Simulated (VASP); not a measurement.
# MgAl15N15 (a cell with a defect) in VASP: notebook

The runs below take MgAl15N15 (a cell with a defect) through single point, with PBE.

Program: VASP 6.6.1. These are calculated values, not measurements. Logs are shortened: lines on timing, memory, paths and dates and some standing lists are left out, and cuts for length are marked.

## 1. The cell of the first run

The cell holds a defect, 31 atoms: a = 6.260 Å, b = 6.260 Å, c = 10.035 Å, α = 90.00°, β = 90.00°, γ = 120.00°.

## 2. Single point, PBE

File INCAR:

```
SYSTEM = MgAl15N15
PREC     = Accurate       ! precision mode
ENCUT    = 520            ! plane-wave cutoff, eV
EDIFF    = 1E-6           ! SCF threshold, eV
ISMEAR   = -1             ! smearing method
SIGMA    = 0.01           ! smearing width, eV
LREAL    = Auto         
LASPH    = .True.         ! aspherical terms in the spheres
NELM     = 120            ! most SCF steps
ALGO     = Normal         ! electronic algorithm
ISIF     = 2              ! what is computed and relaxed
LWAVE    = .False.        ! write WAVECAR
LCHARG   = .False.        ! write CHGCAR
GGA      = PE             ! functional
NBANDS   = 82             ! bands
GGA_COMPAT= .False.
```

File KPOINTS:

```
Automatic mesh
0
Gamma
  1 1 1
  0 0 0
```

File POSCAR:

```
MgAl15N15
1.0
    6.2595139100      0.0000000600      0.0000000000
   -3.1297570100      5.4208980300      0.0000000000
    0.0000000000      0.0000000000     10.0348065900
Al Mg N
15 1 15
Direct
    0.3346593324      0.1654204450      0.2497071872
    0.3367137530      0.1633690575      0.7519675338
    0.1664979407      0.3335748844      1.0023309031
    0.3346616098      0.6699064272      0.2496831533
    0.1707191038      0.8356841850      0.4932177918
    0.3367092072      0.6740038309      0.7519801785
    0.1645214834      0.8325964036      0.9996781693
    0.8301647547      0.1654165472      0.2496877685
    0.6644016024      0.3293764005      0.4932192750
    0.8260703226      0.1633677767      0.7519791943
    0.6674831902      0.3355579532      0.9996770071
    0.8331636937      0.6669151315      0.2483528530
    0.6643900423      0.8356819580      0.4932123932
    0.8331637196      0.6669150864      0.7480180383
    0.6674901096      0.8325837687      0.9996772977
    0.1664872375      0.3335913338      0.4888116965
    0.1664964641      0.3335732944      0.1938293896
    0.3327039737      0.1673737668      0.9422566692
    0.3415527682      0.1585486347      0.4376652113
    0.3415598058      0.6837080965      0.4376215834
    0.1657091804      0.8331996919      0.1897494457
    0.3327047730      0.6659937363      0.9422816484
    0.1639802607      0.8323098502      0.6913622195
    0.8163691240      0.1585255685      0.4376294682
    0.6668773266      0.3343687556      0.1897509826
    0.8340781892      0.1673646677      0.9422767329
    0.6677722975      0.3361068526      0.6913639517
    0.8331779547      0.6669164804      0.4429595683
    0.6668994045      0.8331812404      0.1897375627
    0.8331699334      0.6669095529      0.9401917464
    0.6677515984      0.8323175751      0.6913561497
```

Potentials or basis: VASP PAW PBE potentials, release 64 (Al, Mg, N).

Launch:

```
$ cat potpaw_PBE.64/Al/POTCAR potpaw_PBE.64/Mg/POTCAR potpaw_PBE.64/N/POTCAR > POTCAR
$ mpirun -np 1 vasp_gam > vasp.out
```

OUTCAR:

```text
SYSTEM = MgAl15N15
   PREC = Accurate
   ENCUT = 520
   EDIFF = 1E-6
   ISMEAR = -1
   LREAL = Auto
   LASPH = .True.
   NELM = 120
   ISIF = 2
   GGA = PE

 ion  position               nearest neighbor table
   1  0.335  0.165  0.250-  19 1.89  25 1.90  21 1.90  17 1.91  16 3.01   5 3.03   9 3.03   3 3.08
                             7 3.09  11 3.09   8 3.10   4 3.10  12 3.13  12 3.13   4 3.16   8 3.16
   2  0.337  0.163  0.752-  27 1.90  23 1.90  18 1.91  10 3.06   6 3.06  11 3.07   7 3.07   3 3.12
                            14 3.13  14 3.13   9 3.15   5 3.15   6 3.20  10 3.20  16 3.22
   3  0.166  0.334  0.002-  22 1.90  18 1.90  26 1.90  17 1.92   4 3.08   8 3.08   1 3.08   6 3.12
                            10 3.12   2 3.12   7 3.13  11 3.13  15 3.13  15 3.13  11 3.13   7 3.13
   4  0.335  0.670  0.250-  20 1.89  29 1.90  21 1.90  17 1.91  16 3.01  13 3.03   5 3.03   3 3.08
                             7 3.09  15 3.09   8 3.10   1 3.10  12 3.13  12 3.13   1 3.16   8 3.16
   5  0.171  0.836  0.493-  20 1.84  19 1.84  28 1.90  23 1.99   1 3.03   4 3.03  12 3.06  13 3.09
                             9 3.09  16 3.13  16 3.13  14 3.14   2 3.15   6 3.15   9 3.17  13 3.17
   6  0.337  0.674  0.752-  23 1.90  31 1.90  22 1.91  10 3.06   2 3.06  15 3.07   7 3.07   3 3.12
                            14 3.13  14 3.13   5 3.15  13 3.15   2 3.20  10 3.20  16 3.22
   7  0.165  0.833  1.000-  30 1.89  22 1.90  18 1.90  21 1.91   6 3.07   2 3.07  12 3.07   4 3.09
                             1 3.09  14 3.10  15 3.11  11 3.11   3 3.13   3 3.13  11 3.15  15 3.15
   8  0.830  0.165  0.250-  24 1.89  25 1.90  29 1.90  17 1.91  16 3.01  13 3.03   9 3.03   3 3.08
                            11 3.09  15 3.09   4 3.10   1 3.10  12 3.13  12 3.13   1 3.16   4 3.16
   9  0.664  0.329  0.493-  24 1.84  19 1.84  28 1.90  27 1.99   1 3.03   8 3.03  12 3.06   5 3.09
[... 16 lines left out ...]
  18  0.333  0.167  0.942-   3 1.90   7 1.90  11 1.90   2 1.91
  19  0.342  0.159  0.438-   9 1.84   5 1.84   1 1.89  16 1.97
  20  0.342  0.684  0.438-   5 1.84  13 1.84   4 1.89  16 1.97
  21  0.166  0.833  0.190-  12 1.90   1 1.90   4 1.90   7 1.91
  22  0.333  0.666  0.942-   3 1.90  15 1.90   7 1.90   6 1.91
  23  0.164  0.832  0.691-  14 1.88   6 1.90   2 1.90   5 1.99
  24  0.816  0.159  0.438-   9 1.84  13 1.84   8 1.89  16 1.97
  25  0.667  0.334  0.190-  12 1.90   1 1.90   8 1.90  11 1.91
  26  0.834  0.167  0.942-   3 1.90  15 1.90  11 1.90  10 1.91
  27  0.668  0.336  0.691-  14 1.88  10 1.90   2 1.90   9 1.99
  28  0.833  0.667  0.443-   9 1.90   5 1.90  13 1.90  12 1.95
  29  0.667  0.833  0.190-  12 1.90   4 1.90   8 1.90  15 1.91
  30  0.833  0.667  0.940-  11 1.89   7 1.89  15 1.89  14 1.93
  31  0.668  0.832  0.691-  14 1.88   6 1.90  10 1.90  13 1.99

  LATTYP: Found a hexagonal cell.
 ALAT       =     6.2595139100
 C/A-ratio  =     1.6031287308

  Lattice vectors:

 A1 = (   6.2595139100,   0.0000000600,   0.0000000000)
 A2 = (  -3.1297570100,   5.4208980300,   0.0000000000)
 A3 = (   0.0000000000,   0.0000000000,  10.0348065900)

Analysis of symmetry for initial positions (statically):
=====================================================================
 Subroutine PRICEL returns:
 Original cell was already a primitive cell.

 Routine SETGRP: Setting up the symmetry group for a
 hexagonal supercell.

 Subroutine GETGRP returns: Found  1 space group operations
 (whereof  1 operations were pure point group operations)
 out of a pool of 24 trial point group operations.

The static configuration has the point symmetry C_1 .

Analysis of symmetry for dynamics (positions and initial velocities):
=====================================================================
 Subroutine PRICEL returns:
 Original cell was already a primitive cell.

 Routine SETGRP: Setting up the symmetry group for a
 hexagonal supercell.

 Subroutine GETGRP returns: Found  1 space group operations
 (whereof  1 operations were pure point group operations)
 out of a pool of 24 trial point group operations.

The dynamic configuration has the point symmetry C_1 .

 Subroutine INISYM returns: Found  1 space group operations
 (whereof  1 operations are pure point group operations),
 and found     1 'primitive' translations

----------------------------------------------------------------------------------------

                                     Primitive cell

  volume of cell :     340.5029

  direct lattice vectors                    reciprocal lattice vectors
     6.259513910  0.000000060  0.000000000     0.159756813  0.092235641  0.000000000
    -3.129757010  5.420898030  0.000000000    -0.000000002  0.184471279  0.000000000
     0.000000000  0.000000000 10.034806590     0.000000000  0.000000000  0.099653141

  length of vectors
     6.259513910  6.259513910 10.034806590     0.184471279  0.184471279  0.099653141

  position of ions in fractional coordinates (direct lattice)
     0.334659332  0.165420445  0.249707187
     0.336713753  0.163369057  0.751967534
     0.166497941  0.333574884  0.002330903
     0.334661610  0.669906427  0.249683153
     0.170719104  0.835684185  0.493217792
     0.336709207  0.674003831  0.751980178
[... 23 lines left out ...]
     0.833169933  0.666909553  0.940191746
     0.667751598  0.832317575  0.691356150

  ion indices of the primitive-cell ions
   primitive index   ion index
                 1           1
                 2           2
                 3           3
                 4           4
                 5           5
                 6           6
[... 23 lines left out ...]
                30          30
                31          31

----------------------------------------------------------------------------------------

 KPOINTS: Automatic mesh

Automatic generation of k-mesh.
 Grid dimensions read from file:
 generate k-points for:    1    1    1

 Generating k-lattice:

  Cartesian coordinates                     Fractional coordinates (reciprocal lattice)
     0.159756813  0.092235641  0.000000000     1.000000000  0.000000000  0.000000000
    -0.000000002  0.184471279  0.000000000     0.000000000  1.000000000  0.000000000
     0.000000000  0.000000000  0.099653141     0.000000000  0.000000000  1.000000000

  Length of vectors
     0.184471279  0.184471279  0.099653141

  Shift w.r.t. Gamma in fractional coordinates (k-lattice)
     0.000000000  0.000000000  0.000000000

 Subroutine IBZKPT returns following result:
 ===========================================

 Found      1 irreducible k-points:

 Following reciprocal coordinates:
            Coordinates               Weight
  0.000000  0.000000  0.000000      1.000000
   k-points           NKPTS =      1   k-points in BZ     NKDIM =      1   number of bands    NBANDS=     82
   number of dos      NEDOS =    301   number of ions     NIONS =     31
   total plane-waves  NPLWV = 184320
   dimension x,y,z NGX =    48 NGY =   48 NGZ =   80
   dimension x,y,z NGXF=    96 NGYF=   96 NGZF=  160
   ions per type =              15   1  15
   NGX,Y,Z   is equivalent  to a cutoff of  12.75, 12.75, 13.25 a.u.
   NGXF,Y,Z  is equivalent  to a cutoff of  25.50, 25.50, 26.51 a.u.
 SYSTEM =  MgAl15N15
   PREC   = accura    normal or accurate (medium, high low for compatibility)
   ISTART =      0    job   : 0-new  1-cont  2-samecut
   ICHARG =      2    charge: 1-file 2-atom 10-const
   ISPIN  =      1    spin polarized calculation?
   LNONCOLLINEAR =      F non collinear calculations
   LSORBIT =      F    spin-orbit coupling
   LASPH  =      T    aspherical Exc in radial PAW
   ENCUT  =  520.0 eV  38.22 Ry    6.18 a.u.  11.64 11.64 18.66*2*pi/ulx,y,z
   NELM   =    120;   NELMIN=  2; NELMDL= -5     # of ELM steps
   EDIFF  = 0.1E-05   stopping-criterion for ELM
   LREAL  =      T    real-space projection
   EDIFFG = 0.1E-04   stopping-criterion for IOM
   NSW    =      0    number of steps for IOM
   IBRION =     -1    ionic relax: 0-MD 1-quasi-New 2-CG
   NFREE  =      0    steps in history (QN), initial steepest desc. (CG)
   ISIF   =      2    stress and relaxation
   ISYM   =      2    0-nonsym 1-usesym 2-fastsym
   POTIM  = 0.5000    time-step for ionic-motion
   TEBEG  =    0.0;   TEEND  =   0.0 temperature during run
   PSTRESS=    0.0 pullay stress
   NELECT =     122.0000    total number of electrons
   NUPDOWN=      -1.0000    fix difference up-down
   EMIN   =  10.00;   EMAX   =-10.00  energy-range for DOS
   EFERMI =   0.00;   METHOD = LEGACY
   ISMEAR =    -1;   SIGMA  =   0.01  broadening in eV -4-tet -1-fermi 0-gaus
   EFERMI_NEDOS =   21; number of points for ismear=-14 and -15
   IALGO  =     38    algorithm
   IMIX   =      4    mixing-type and parameters
     AMIX     =   0.40;   BMIX     =  1.00
     AMIX_MAG =   1.60;   BMIX_MAG =  1.00
  volume/ion in A,a.u.               =      10.98        74.12
  Fermi-wavevector in a.u.,A,eV,Ry     =   1.162754  2.197286 18.395032  1.351997
  Thomas-Fermi vector in A             =   2.299311
   LORBIT       =      0    0 simple, 1 ext, 2 COOP (PROOUT), +10 PAW based schemes
   GGA     = PE    functional components
   LHFCALC =     F    Hartree Fock is set to
   AEXX    =    0.0000 exact exchange contribution
   IVDW    =     0    specifies the selected vdW correction
   LEPSILON=     F    determine dielectric tensor
   LRPA    =     F    only Hartree local field effects (RPA)
 non-spin polarized calculation
  energy-cutoff  :      520.00
  volume of cell :      340.50
 maximum number of plane-waves:      4582
 NGX is ok and might be reduce to    48
   NGX = 23   NGY = 23   NGZ = 37

 number of electron     121.9999994 magnetization

 Free energy of the ion-electron system (eV)
  ---------------------------------------------------
  ext. energy  EPLUGINS =         0.00000000
  ---------------------------------------------------
  free energy    TOTEN  =      -215.23257157 eV

  energy without entropy =     -215.23257157  energy(sigma->0) =     -215.23257157

 E-fermi :   6.5975     XC(G=0): -10.6499

 val. band max:        6.2878614042   @ k =   0.0000   0.0000   0.0000
 cond. band min:       9.9562534187   @ k =   0.0000   0.0000   0.0000
 fundamental gap:      3.6683920146
 Fermi energy:         6.5974537741

 k-point     1 :       0.0000    0.0000    0.0000
  band No.  band energies     occupation
      1      -9.2719      2.00000
      2      -8.4358      2.00000
      3      -8.2266      2.00000
      4      -7.5664      2.00000
      5      -7.5664      2.00000
      6      -7.2518      2.00000
[... 65 lines left out ...]
     72      11.5606      0.00000
     73      11.5609      0.00000
 [bands above 73 left out]

------------------------ aborting loop because EDIFF is reached ----------------------------------------

  FORCE on cell =-STRESS in cart. coord.  units (eV):
  Direction    XX          YY          ZZ          XY          YZ          ZX
  --------------------------------------------------------------------------------------
  -------------------------------------------------------------------------------------
  Total       15.0627650     15.0571088    -12.5822348     -0.0018527      0.0017575     -0.0013346
  in kB       70.8752213     70.8486071    -59.2035179     -0.0087175      0.0082696     -0.0062796
  external PRESSURE =      27.5067702 kB  Pullay stress =       0.0000000 kB

 VOLUME and BASIS-vectors are now :
 -----------------------------------------------------------------------------
  energy-cutoff  :      520.00
  volume of cell :      340.50
      direct lattice vectors                 reciprocal lattice vectors
     6.259513910  0.000000060  0.000000000     0.159756813  0.092235641  0.000000000
    -3.129757010  5.420898030  0.000000000    -0.000000002  0.184471279  0.000000000
     0.000000000  0.000000000 10.034806590     0.000000000  0.000000000  0.099653141

 POSITION                                       TOTAL-FORCE (eV/Angst)
 -----------------------------------------------------------------------------------
      1.57708      0.89673      2.50576        -0.004663      0.002347     -0.000277
      1.59636      0.88561      7.54585         0.009366     -0.005405      0.002714
     -0.00181      1.80828      0.02339         0.000060     -0.000492     -0.001024
     -0.00183      3.63149      2.50552         0.000464     -0.004113     -0.000896
     -1.54687      4.53016      4.94935        -0.001143      0.000567      0.003893
     -0.00183      3.65371      7.54598         0.000639      0.011344      0.004126
[... 23 lines left out ...]
      3.12797      3.61525      9.43464        -0.000243      0.000099     -0.000011
      1.57485      4.51191      6.93763         0.012373     -0.006759     -0.013701
 -----------------------------------------------------------------------------------
    total drift:                                0.004384     -0.003535      0.026529

  FREE ENERGIE OF THE ION-ELECTRON SYSTEM (eV)
  ---------------------------------------------------
  free  energy   TOTEN  =      -215.2325715684 eV

  energy  without entropy=     -215.2325715684  energy(sigma->0) =     -215.23257157
```

It took 83 s on 1 thread of Intel Xeon Platinum 8259CL at 2.50GHz (Skylake/Cascade Lake), shared host; peak memory 0.41 GiB.

Results:

```
Free energy            : -215.2326 eV
Pressure               : 2.8 GPa
Largest force          : 0.020 eV/Å
Band gap on the k mesh : 3.67 eV
```

Forces in eV/Å, atoms in the order of the input:
```
Al  -0.005  0.002  0.000
Al   0.009 -0.005  0.003
Al   0.000  0.000 -0.001
Al   0.000 -0.004 -0.001
Al  -0.001  0.001  0.004
Al   0.001  0.011  0.004
Al   0.001  0.000 -0.004
Al   0.005  0.002 -0.001
Al   0.000  0.000  0.004
Al  -0.009 -0.007  0.004
Al   0.000 -0.001 -0.004
Al   0.000  0.000 -0.001
Al   0.001  0.001  0.003
Al   0.000  0.000 -0.006
Al   0.001  0.000 -0.002
Mg  -0.002  0.001 -0.002
N   -0.002  0.002  0.003
N   -0.002  0.001  0.004
N    0.010 -0.007  0.004
N    0.001  0.010  0.006
N    0.005  0.002  0.005
N    0.000 -0.002  0.002
N   -0.013 -0.006 -0.014
N   -0.008 -0.006  0.006
N    0.001 -0.005  0.004
N    0.002  0.001  0.003
N   -0.001  0.013 -0.014
N   -0.001  0.001  0.000
N   -0.006  0.003  0.006
N    0.000  0.000  0.000
N    0.012 -0.007 -0.014
```

Caveat: the k points lie up to 1.16 Å⁻¹ apart.

## 3. Single point, PBE

File INCAR:

```
  ALGO = Normal
  EDIFF = 1E-6
  ENCUT = 520
  GGA = PE
  GGA_COMPAT = False
  ISIF = 2
  ISMEAR = -1
  LASPH = True
  LCHARG = False
  LREAL = Auto
  LWAVE = False
  NBANDS = 82
  NELM = 120
  PREC = Accurate
  SIGMA = 0.01
```

File KPOINTS:

```
k-points
0
Gamma
  1 1 1
```

File POSCAR:

```
MgAl15N15
1.0
    6.2595139100      0.0000000600      0.0000000000
   -3.1297570100      5.4208980300      0.0000000000
    0.0000000000      0.0000000000     10.0348065900
Al Mg N
15 1 15
Direct
    0.3347101106      0.1655277364      0.2486768407
    0.3367644694      0.1634762312      0.7509371439
    0.1665487304      0.3336821648      1.0013005144
    0.3347122674      0.6700137062      0.2486528243
    0.1707698120      0.8357914066      0.4921874633
    0.3367597949      0.6741109978      0.7509497998
    0.1645722559      0.8327037264      0.9986478474
    0.8302154970      0.1655238570      0.2486574084
    0.6644523272      0.3294835930      0.4921889581
    0.8261210813      0.1634751190      0.7509488033
    0.6675338777      0.3356652256      0.9986466515
    0.8332143421      0.6670223144      0.2473224549
    0.6644407423      0.8357891875      0.4921819824
    0.8332143421      0.6670223144      0.7469876906
    0.6675407277      0.8326909923      0.9986469505
    0.1665379283      0.3336985828      0.4877812996
    0.1665471015      0.3336805046      0.1927990323
    0.3327547770      0.1674811028      0.9412263122
    0.3416033850      0.1586558121      0.4366348231
    0.3416105053      0.6838152939      0.4365911750
    0.1657598777      0.8333069475      0.1887190334
    0.3327554702      0.6661010703      0.9412513251
    0.1640309675      0.8324170581      0.6903318901
    0.8164197777      0.1586327480      0.4365991472
    0.6669280515      0.3344759392      0.1887206278
    0.8341288710      0.1674718737      0.9412463424
    0.6678229763      0.3362140276      0.6903335842
    0.8332286593      0.6670237902      0.4419291952
    0.6669501127      0.8332884948      0.1887071747
    0.8332206812      0.6670167802      0.9391613994
    0.6678022310      0.8324248003      0.6903258113
```

Potentials or basis: VASP PAW PBE potentials, release 64 (Al, Mg, N).

Launch:

```
$ cat potpaw_PBE.64/Al/POTCAR potpaw_PBE.64/Mg/POTCAR potpaw_PBE.64/N/POTCAR > POTCAR
$ mpirun -np 1 vasp_gam > vasp.out
```

It took 80 s on 1 thread of Intel Xeon Platinum 8259CL at 2.50GHz (Skylake/Cascade Lake), shared host; peak memory 0.41 GiB.

The run converged. Its results:

* Free energy: -215.2324 eV
* Pressure: 2.8 GPa
* Largest force: 0.020 eV/Å
* Band gap on the k mesh: 3.67 eV

Forces on the atoms (eV/Å):
```
Al  -0.003  0.002 -0.001
Al   0.010 -0.007  0.004
Al   0.000  0.000 -0.001
Al   0.001 -0.004 -0.002
Al  -0.002  0.002  0.003
Al   0.001  0.011  0.004
Al  -0.001  0.000 -0.005
Al   0.004  0.001 -0.001
Al  -0.001  0.001  0.004
Al  -0.009 -0.007  0.004
Al   0.001  0.001 -0.005
Al   0.000  0.000  0.004
Al   0.001  0.000  0.003
Al  -0.001  0.001 -0.006
Al   0.002 -0.001 -0.004
Mg   0.000  0.000 -0.005
N   -0.001  0.001  0.002
N   -0.003  0.002  0.004
N    0.010 -0.007  0.004
N    0.001  0.010  0.006
N    0.004  0.002  0.004
N    0.000 -0.004  0.003
N   -0.013 -0.006 -0.014
N   -0.008 -0.006  0.006
N    0.001 -0.005  0.004
N    0.003  0.002  0.003
N   -0.001  0.013 -0.014
N    0.000  0.000  0.002
N   -0.005  0.003  0.005
N   -0.001  0.000  0.001
N    0.012 -0.007 -0.013
```

Stress tensor (GPa, compression positive):
```
 7.09  0.00  0.00
 0.00  7.08  0.00
 0.00  0.00 -5.91
```

Levels at points of the mesh, in eV from the valence-band top:
| k point | band 59 | band 60 | band 61 | band 62 | band 63 | band 64 |
| --- | --- | --- | --- | --- | --- | --- |
| (0.00, 0.00, 0.00) | -0.55 | 0.00 | 0.00 | 3.67 | 3.74 | 4.13 |

Caveat: the k points lie up to 1.16 Å⁻¹ apart.

(Part 1 of 2 ends here.)
